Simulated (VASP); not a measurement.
Set up this calculation in VASP 6.6.1, as the native input.

```yaml
Task: relaxation of the atoms
Functional: PBE
Dispersion: D3(BJ)
Potentials_or_basis: VASP PAW PBE potentials, release 64 (Al, As)
Cutoff: 450 eV
k_mesh: 12 × 12 × 1
Occupations: gaussian, width 0.02 eV
Spin: no spin polarisation
Dipole_correction: yes
Further_INCAR_settings: ALGO = Normal; EDIFF = 1e-07; NELMDL = -8; IBRION = 2; EDIFFG = -0.01; NSW = 70
Atoms_held_along_some_axes_from_0: atom 0 along a and b; atom 1 along a and b
```

The structure of AlAs lies in POSCAR:

```
AlAs
1.0
    4.0383929911      0.0000000000      0.0000000000
   -2.0191964956      3.4973509208      0.0000000000
    0.0000000000      0.0000000000     34.4388368562
Al As
2 2
Selective dynamics
Direct
    0.3333333333      0.6666666667      0.4520889742  F F T
    0.6666666667      0.3333333333      0.5612595955  F F T
    0.6666666667      0.3333333333      0.4387404045  T T T
    0.0000000000      0.0000000000      0.5479110258  T T T
```

These files were run (other wordings do the same):

INCAR

```
ALGO     = Normal         # electronic algorithm
DIPOL    = 0.5 0.5 0.500
EDIFF    = 1E-7           # SCF threshold, eV
EDIFFG   = -0.01          # ionic threshold
ENCUT    = 450            # plane-wave cutoff, eV
GGA      = PE             # functional
GGA_COMPAT= False        
IBRION   = 2              # ionic algorithm
IDIPOL   = 3            
ISIF     = 2              # what is computed and relaxed
ISMEAR   = 0              # smearing method
IVDW     = 12             # dispersion correction
LASPH    = True           # aspherical terms in the spheres
LCHARG   = False          # write CHGCAR
LDIPOL   = True         
LREAL    = False          # projectors in reciprocal space
LWAVE    = False          # write WAVECAR
NELM     = 120            # most SCF steps
NELMDL   = -8           
NELMIN   = 4            
NSW      = 70             # ionic steps
PREC     = Accurate       # precision mode
SIGMA    = 0.02           # smearing width, eV
```

KPOINTS

```
k-points
0
Gamma
  12 12 1
```

Potentials or basis: VASP PAW PBE potentials, release 64 (Al, As).

Command:

```sh
$ cat potpaw_PBE.64/Al/POTCAR potpaw_PBE.64/As/POTCAR > POTCAR
$ mpirun -np 1 vasp_std > vasp.out
```

It gave:

The band gap on the k mesh is 0.58 eV (least direct gap 1.22 eV). The dispersion energy per atom is -0.222 eV.

Caveat: semilocal functionals underestimate gaps, and a narrow one can read as zero.

It took 49 min on 1 thread of Intel Xeon 8259CL, on a shared host, peak memory 0.55 GiB.
